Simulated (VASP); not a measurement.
# NiGe6Pd (P-6m2) in VASP: single point with PBE

Aim: the single point of NiGe6Pd with PBE.

Everything below comes from runs of VASP 6.6.1. Logs are shortened: lines on timing, memory, paths and dates and some standing lists are left out, and cuts for length are marked.

### 1 The cell of the first run

Symmetry: P-6m2, No. 187, hexagonal system. Conventional cell: a = 7.888 Å, b = 7.888 Å, c = 2.810 Å, α = 90.00°, β = 90.00°, γ = 120.00°. Ni (site symmetry -6m2) has 6 Ge at 2.45 Å and 2 Ni at 2.81 Å within 3.2 Å. Ge (site symmetry mm2) has 2 Ni at 2.45 Å and 6 Ge at 2.81 to 2.83 Å within 3.2 Å. Within 3.4 Å of Ge (site symmetry mm2) lie 2 Pd at 2.61 Å and 6 Ge at 2.81 to 2.83 Å. Pd (site symmetry -6m2) has 6 Ge at 2.61 Å and 2 Pd at 2.81 Å within 3.4 Å.

The cell was generated, and may not be a known phase.

### 2 Single point, PBE

Input file INCAR:

```
SYSTEM = NiGe6Pd
PREC = Accurate
ENCUT = 600
EDIFF = 1E-6
ISMEAR = 0
SIGMA = 0.1
LREAL = .False.
LASPH = .True.
NELM = 120
ALGO = Normal
ISIF = 2
LWAVE = .False.
LCHARG = .False.
GGA = PE
NBANDS = 62
GGA_COMPAT = .False.
```

Input file KPOINTS:

```
regular mesh
0
Gamma
  6 6 6
  0 0 0
```

Input file POSCAR:

```
NiGe6Pd
1.0
    7.8882533017      0.0000000000      0.0000000000
   -3.9441266508      6.8314277507      0.0000000000
    0.0000000000      0.0000000000      2.8099968317
Ni Ge Pd
1 6 1
Direct
    0.6666666667      0.3333333333      0.5000000000
    0.8139136964      0.1860863036      0.0000000000
    0.8139136964      0.6278273928      0.0000000000
    0.3721726072      0.1860863036      0.0000000000
    0.1725967787      0.8274032213      0.5000000000
    0.1725967787      0.3451935574      0.5000000000
    0.6548064426      0.8274032213      0.5000000000
    0.3333333333      0.6666666667      0.0000000000
```

Potentials or basis: VASP PAW PBE potentials, release 64 (Ni, Ge_d, Pd).

Started as:

```sh
cat potpaw_PBE.64/Ni/POTCAR potpaw_PBE.64/Ge_d/POTCAR potpaw_PBE.64/Pd/POTCAR > POTCAR
mpirun -np 1 vasp_std > vasp.out
```

OUTCAR:

```text
SYSTEM = NiGe6Pd
   PREC = Accurate
   ENCUT = 600
   EDIFF = 1E-6
   ISMEAR = 0
   LREAL = .False.
   LASPH = .True.
   NELM = 120
   ISIF = 2
   GGA = PE

 ion  position               nearest neighbor table
   1  0.667  0.333  0.500-   2 2.45   2 2.45   3 2.45   3 2.45   4 2.45   4 2.45
   2  0.814  0.186  0.000-   1 2.45   1 2.45   7 2.83   7 2.83   6 2.83   6 2.83
   3  0.814  0.628  0.000-   1 2.45   1 2.45   7 2.83   7 2.83   5 2.83   5 2.83
   4  0.372  0.186  0.000-   1 2.45   1 2.45   5 2.83   5 2.83   6 2.83   6 2.83
   5  0.173  0.827  0.500-   8 2.61   8 2.61   4 2.83   4 2.83   3 2.83   3 2.83
   6  0.173  0.345  0.500-   8 2.61   8 2.61   4 2.83   4 2.83   2 2.83   2 2.83
   7  0.655  0.827  0.500-   8 2.61   8 2.61   2 2.83   2 2.83   3 2.83   3 2.83
   8  0.333  0.667  0.000-   5 2.61   5 2.61   6 2.61   6 2.61   7 2.61   7 2.61

  LATTYP: Found a hexagonal cell.
 ALAT       =     7.8882533017
 C/A-ratio  =     0.3562254816

  Lattice vectors:

 A1 = (   7.8882533017,   0.0000000000,   0.0000000000)
 A2 = (  -3.9441266508,   6.8314277507,   0.0000000000)
 A3 = (   0.0000000000,   0.0000000000,   2.8099968317)

Analysis of symmetry for initial positions (statically):
=====================================================================
 Subroutine PRICEL returns:
 Original cell was already a primitive cell.

 Routine SETGRP: Setting up the symmetry group for a
 hexagonal supercell.

 Subroutine GETGRP returns: Found 12 space group operations
 (whereof 12 operations were pure point group operations)
 out of a pool of 24 trial point group operations.

The static configuration has the point symmetry D_3h.

Analysis of symmetry for dynamics (positions and initial velocities):
=====================================================================
 Subroutine PRICEL returns:
 Original cell was already a primitive cell.

 Routine SETGRP: Setting up the symmetry group for a
 hexagonal supercell.

 Subroutine GETGRP returns: Found 12 space group operations
 (whereof 12 operations were pure point group operations)
 out of a pool of 24 trial point group operations.

The dynamic configuration has the point symmetry D_3h.

 Subroutine INISYM returns: Found 12 space group operations
 (whereof 12 operations are pure point group operations),
 and found     1 'primitive' translations

----------------------------------------------------------------------------------------

                                     Primitive cell

  volume of cell :     151.4252

[... 103 lines left out ...]
   NSW    =      0    number of steps for IOM
   IBRION =     -1    ionic relax: 0-MD 1-quasi-New 2-CG
   NFREE  =      0    steps in history (QN), initial steepest desc. (CG)
   ISIF   =      2    stress and relaxation
   ISYM   =      2    0-nonsym 1-usesym 2-fastsym
   POTIM  = 0.5000    time-step for ionic-motion
   TEBEG  =    0.0;   TEEND  =   0.0 temperature during run
   PSTRESS=    0.0 pullay stress
   NELECT =     104.0000    total number of electrons
   NUPDOWN=      -1.0000    fix difference up-down
   EMIN   =  10.00;   EMAX   =-10.00  energy-range for DOS
   EFERMI =   0.00;   METHOD = LEGACY
   ISMEAR =     0;   SIGMA  =   0.10  broadening in eV -4-tet -1-fermi 0-gaus
   EFERMI_NEDOS =   21; number of points for ismear=-14 and -15
   IALGO  =     38    algorithm
   IMIX   =      4    mixing-type and parameters
     AMIX     =   0.40;   BMIX     =  1.00
     AMIX_MAG =   1.60;   BMIX_MAG =  1.00
  volume/ion in A,a.u.               =      18.93       127.73
  Fermi-wavevector in a.u.,A,eV,Ry     =   1.444397  2.729514 28.385597  2.086283
  Thomas-Fermi vector in A             =   2.562696
   LORBIT       =      0    0 simple, 1 ext, 2 COOP (PROOUT), +10 PAW based schemes
   GGA     = PE    functional components
   LHFCALC =     F    Hartree Fock is set to
   AEXX    =    0.0000 exact exchange contribution
   IVDW    =     0    specifies the selected vdW correction
   LEPSILON=     F    determine dielectric tensor
   LRPA    =     F    only Hartree local field effects (RPA)
 non-spin polarized calculation
 Gauss-broadening in eV      SIGMA  =   0.10
  energy-cutoff  :      600.00
  volume of cell :      151.43
 maximum number of plane-waves:      5100
 NGX is ok and might be reduce to    64
   NGX = 31   NGY = 31   NGZ = 11

 number of electron     103.9999981 magnetization

 Free energy of the ion-electron system (eV)
  ---------------------------------------------------
  ext. energy  EPLUGINS =         0.00000000
  ---------------------------------------------------
  free energy    TOTEN  =       -37.56688658 eV

  energy without entropy =      -37.54596822  energy(sigma->0) =      -37.55642740

 E-fermi :   6.4080     XC(G=0): -10.9894

 val. band max:        6.3711284578   @ k =   0.1667   0.1667   0.5000
 cond. band min:       6.4308437692   @ k =   0.3333   0.0000   0.5000
 fundamental gap:      0.0597153114
 Fermi energy:         6.4079726541

 k-point     1 :       0.0000    0.0000    0.0000
  band No.  band energies     occupation
      1     -18.4944      2.00000
      2     -18.4858      2.00000
      3     -18.4858      2.00000
      4     -18.4225      2.00000
      5     -18.4225      2.00000
      6     -18.4197      2.00000
[... 1549 lines left out ...]
     61       9.7635      0.00000
     62       9.8640      0.00000

 [... further k-points ...]
[... 5 lines left out ...]
  --------------------------------------------------------------------------------------
  -------------------------------------------------------------------------------------
  Total        0.0803102      0.0803102      0.0650069      0.0000000     -0.0000000      0.0000000
  in kB        0.8497341      0.8497341      0.6878154      0.0000000     -0.0000000      0.0000000
  external PRESSURE =       0.7957612 kB  Pullay stress =       0.0000000 kB

 VOLUME and BASIS-vectors are now :
 -----------------------------------------------------------------------------
  energy-cutoff  :      600.00
  volume of cell :      151.43
      direct lattice vectors                 reciprocal lattice vectors
     7.888253302  0.000000000  0.000000000     0.126770777  0.073191142  0.000000000
    -3.944126651  6.831427751  0.000000000     0.000000000  0.146382284  0.000000000
     0.000000000  0.000000000  2.809996832     0.000000000  0.000000000  0.355872287

 POSITION                                       TOTAL-FORCE (eV/Angst)
 -----------------------------------------------------------------------------------
      3.94413      2.27714      1.40500         0.000000     -0.000000      0.000000
      5.68641      1.27124      0.00000         0.007911     -0.004568     -0.000000
      3.94413      4.28896      0.00000         0.000000      0.009135      0.000000
      2.20184      1.27124      0.00000        -0.007911     -0.004568     -0.000000
     -1.90190      5.65235      1.40500        -0.007107      0.004103      0.000000
      0.00000      2.35816      1.40500        -0.000000     -0.008206     -0.000000
      1.90190      5.65235      1.40500         0.007107      0.004103      0.000000
     -0.00000      4.55429      0.00000        -0.000000      0.000000      0.000000
 -----------------------------------------------------------------------------------
    total drift:                               -0.000001      0.000000     -0.000000

  FREE ENERGIE OF THE ION-ELECTRON SYSTEM (eV)
  ---------------------------------------------------
  free  energy   TOTEN  =       -37.5668865804 eV

  energy  without entropy=      -37.5459682187  energy(sigma->0) =      -37.55642740
```

It took 7.1 min on 1 thread of Oxide Virtual Turin-like, shared host; peak memory 0.44 GiB.

Results:

| Item | Value |
| --- | --- |
| Free energy | -37.5669 eV |
| Pressure | 0.1 GPa |
| Largest force | 0.009 eV/Å |
| Band gap on the k mesh | zero (bands 52 and 53 overlap by 1.21 eV) |

Forces on the atoms (eV/Å):
```
Ni   0.000  0.000  0.000
Ge   0.008 -0.005  0.000
Ge   0.000  0.009  0.000
Ge  -0.008 -0.005  0.000
Ge  -0.007  0.004  0.000
Ge   0.000 -0.008  0.000
Ge   0.007  0.004  0.000
Pd   0.000  0.000  0.000
```

Caveat: the k points lie up to 0.37 Å⁻¹ apart, too coarse for converged energies and pressures of a metal. Spin polarisation is off, so any magnetic state and its effect on volume and gap are missing.

The gap in the log of VASP goes by the Fermi energy; the results here count the filled bands.